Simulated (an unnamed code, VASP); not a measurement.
**One calculation of AlSi16, two programs**

```
CELL_PARAMETERS angstrom
0.00000 5.43000 5.43000
5.43000 0.00000 5.43000
5.43000 5.43000 0.00000
ATOMIC_POSITIONS crystal
Si 0.99822 0.00089 0.00061
Si 0.13465 0.12280 0.12252
Si 0.01209 0.99362 0.49731
Si 0.13461 0.12283 0.62038
Si 0.01209 0.49760 0.99332
Si 0.13459 0.62066 0.12255
Si 0.01210 0.49761 0.49734
Si 0.13440 0.62218 0.62189
Si 0.51537 0.00100 0.00080
Si 0.63601 0.12171 0.12136
Si 0.51533 0.00093 0.48325
Si 0.63732 0.12324 0.61989
Si 0.51530 0.48359 0.00068
Si 0.63733 0.62015 0.12297
Si 0.50575 0.49837 0.49811
Si 0.63735 0.62014 0.61987
Al 0.38713 0.87128 0.87097
```

Alike in both runs: functional PBE; k mesh 2 × 2 × 2; occupations gaussian, width 0.02 eV; collinear spin.

The unnamed code relaxed the structure, and its values are those at the end. VASP's run is a single point on that final structure, the one shown.

|  | VASP | unnamed code |
| --- | --- | --- |
| version | VASP 6.6.1 | unnamed code |
| potentials or method | VASP PAW PBE potentials, release 64 (Si, Al) | scalar-relativistic, plane waves, PAW |
| plane-wave cutoff (eV) | 520 | 420 |
| valence electrons in the cell | 67 | 67 |

The unnamed code gave:

```
rms of the force components (eV/Å) : 0.017
net moment per atom (μB)           : 0.01
```

Task: What did VASP give for the same quantities?

Result: rms of the force components (eV/Å): 0.016; net moment per atom (μB): 0.01.

The unnamed code's warnings: filled band counts differ across k points, seeded moment not kept.

The k mesh is coarse, so the values compare programs but aren't converged.

How long it took:

- unnamed code: 74 s of wall time on 2 threads of an Arm Neoverse V2, started by `dft run input.yaml --threads 2 --pin off --max-ram 5120MiB --backend cpu --events-out ev --progress --plain --runs-dir out`.

Each time is that of a single run on a host shared with other jobs, which can slow it. The unnamed code's time covers its whole relaxation, of 10 steps. The unnamed code was a development build.
